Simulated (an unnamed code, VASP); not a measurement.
## Two plane-wave programs on WSeS

File INCAR:

```
  ALGO = Normal
  DIPOL = 0.5 0.5 0.624
  EDIFF = 1E-6
  ENCUT = 400
  GGA = PS
  GGA_COMPAT = F
  IDIPOL = 3
  ISIF = 2
  ISMEAR = 0
  IVDW = 13
  LASPH = T
  LCHARG = F
  LDIPOL = T
  LREAL = F
  LWAVE = F
  NBANDS = 20
  NELM = 120
  NELMDL = -8
  PREC = Accurate
  SIGMA = 0.04
```

The input KPOINTS:

```
k-points
0
Gamma
  12 12 1
```

POSCAR

```
WSeS
1.0
    3.1894747365      0.0000000000      0.0000000000
   -1.5947373682      2.7621661465      0.0000000000
    0.0000000000      0.0000000000     24.6000000000
S W Se
1 1 1
Direct
    0.3333333333      0.6666666667      0.5591691439
    0.6666666667      0.3333333333      0.6217042183
    0.3333333333      0.6666666667      0.6912140885
```

Input for the unnamed code:

```yaml
crystal:
  lattice:
    - [3.1894747365, 0.0, 0.0]
    - [-1.5947373682, 2.7621661465, 0.0]
    - [0.0, 0.0, 24.6]
  atoms:
    - { symbol: S, position: [0.3333333333, 0.6666666667, 0.5591691439] }
    - { symbol: W, position: [0.6666666667, 0.3333333333, 0.6217042183] }
    - { symbol: Se, position: [0.3333333333, 0.6666666667, 0.6912140885] }
basis:
  ecutwfc: 420
kpoints:
  mp_grid: { grid: [12, 12, 1] }
hamiltonian:
  xc: pbesol
  dispersion: d4
  pseudopotentials: { kind: paw, paw: { folder: soft_1 } }
scf:
  occupations: { method: gaussian, width: 0.04 }
  n_extra_bands: 7
  max_iter: 160
output:
  forces: true
  eigenvalues: true
  write_density: true
  write_potential: true
  elf: true
  volumetric_format: npy
efield:
  axis: 3
  dipole_correction: true
```

Alike in both runs: task single point; functional PBEsol; dispersion D4; k mesh 12 × 12 × 1; occupations gaussian, width 0.04 eV; no spin polarisation.

|  | VASP | unnamed code |
| --- | --- | --- |
| version | VASP 6.6.1 | unnamed code |
| potentials or method | VASP PAW PBE potentials, release 64 (S, W_sv, Se), cutoff 400 eV | scalar-relativistic, plane waves, PAW |
| valence electrons in the cell | 26 | 36 |

VASP gave:

```
gap on the k mesh at the Fermi level (eV) : 1.81
least direct gap on the mesh (eV)         : 1.90
rms of the force components (eV/Å)        : 0.032
```

Task: Estimate the unnamed code's values.

Result: gap on the k mesh at the Fermi level (eV): 1.81; least direct gap on the mesh (eV): 1.91; rms of the force components (eV/Å): 0.008.

VASP's potentials were made for PBE, not for PBEsol, and the unnamed code warns of the same on its side. Atom by atom the forces differ by 0.025 eV/Å (rms over components). VASP's potentials hold 26 valence electrons a cell and the unnamed code's 36, so a difference there can come from the potentials and not from the codes. The unnamed code's warnings: xc potential rough in thin density.

Spin-orbit coupling is off throughout.

How long it took:

- unnamed code: 5.8 s of wall time on 2 threads of an AMD EPYC 7R32 (Zen 2), started by `dft run input.yaml --threads 2 --pin off --max-ram 5120MiB --backend cpu --events-out ev --progress --plain --runs-dir out`.

Each run was timed once on a shared host, so it is rough. A time includes anything else that the run computed. The unnamed code was a development build. These times show the scale of the cost.
